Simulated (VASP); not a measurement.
**Ge2Sb2Te5: phonons with PBE+D3(BJ)**

The system is Ge2Sb2Te5.

```xyz
9
Lattice="4.2317 0.0000 0.0000 -2.1158 3.6647 0.0000 0.0000 0.0000 16.8520" Properties=species:S:1:pos:R:3 pbc="T T T"
Te   -2.1158    3.6647    0.0000
Te    2.1158    1.2216    3.3609
Te    0.0000    2.4432    7.0933
Te    2.1158    1.2216    9.7587
Te    0.0000    2.4432   13.4911
Ge    0.0000    2.4432    1.6990
Ge    2.1158    1.2216   15.1530
Sb    2.1158    3.6647    5.3649
Sb    4.2317    0.0000   11.4871
```

```
Program                : VASP 6.6.1
Task                   : phonons
Functional             : PBE
Dispersion             : D3(BJ)
Potentials or basis    : VASP PAW PBE potentials, release 64 (Te, Ge_d, Sb)
Cutoff                 : 520 eV
k mesh                 : 10 × 10 × 2
Occupations            : gaussian, width 0.03 eV
Spin                   : no spin polarisation
Dipole correction      : no
Further INCAR settings : ALGO = Normal; EDIFF = 1e-08; IBRION = 6; POTIM = 0.015; NSW = 1
```

```json
{"Highest phonon frequency at Γ, LO-TO splitting left out": "171 cm⁻¹", "Dispersion energy per atom": "-0.433 eV"}
```

Phonon frequencies in cm⁻¹ (negative: imaginary):
```csv
q point,frequencies
"(0.000, 0.000, 0.000)",-2 -2 0 13 13 33 33 47 53 53 67 80 80 101 104 106 106 109 109 115 115 120 122 122 162 171 171
```

Run time: 26 min on 4 MPI ranks on Intel(R) Xeon(R) 6975P-C (Granite Rapids), on a shared host, peak memory 1.6 GiB a rank.
